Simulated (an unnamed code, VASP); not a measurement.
# One calculation of ZnSnP2, two programs

```
CELL_PARAMETERS angstrom
-2.82521 2.82521 5.66357
2.82521 -2.82521 5.66357
2.82521 2.82521 -5.66357
ATOMIC_POSITIONS crystal
Zn 0.75000 0.25000 0.50000
Zn 0.00000 0.00000 0.00000
Sn 0.25000 0.75000 0.50000
Sn 0.50000 0.50000 0.00000
P 0.37500 0.35326 0.47826
P 0.64674 0.12500 0.02174
P 0.10326 0.62500 0.97826
P 0.87500 0.89674 0.52174
```

Alike in both runs: task single point; functional r2SCAN; k mesh 6 × 6 × 6; no spin polarisation.

|  | VASP | unnamed code |
| --- | --- | --- |
| version | VASP 6.6.1 | unnamed code |
| potentials or method | VASP PAW PBE potentials, release 64 (Zn, Sn_d, P) | plane waves, PAW |
| plane-wave cutoff (eV) | 550 | 500 |
| occupations | gaussian, width 0.01 eV | fixed |
| valence electrons in the cell | 72 | 72 |

|  | VASP | unnamed code | unnamed code less VASP |
| --- | --- | --- | --- |
| gap on the k mesh at the Fermi level (eV) | 1.25 | 1.25 | -0.004 |
| pressure (GPa) | -0.1 | 0.0 | +0.11 |
| rms of the force components (eV/Å) | 0.007 | 0.000 | -0.0072 |

VASP's potentials were made for PBE, not for r2SCAN. Atom by atom the forces differ by 0.007 eV/Å (rms over components).

Cost of the runs:

- unnamed code: 28 s of wall time on 2 threads of an Arm Neoverse V1, started by `dft run input.yaml --threads 2 --pin off --max-ram 3686MiB --backend cpu --events-out ev --progress --plain --runs-dir out`.

Each time is that of a single run on a host shared with other jobs, which can slow it. A run may also have computed things that aren't shown. The unnamed code was a development build. These times show the scale of the cost.
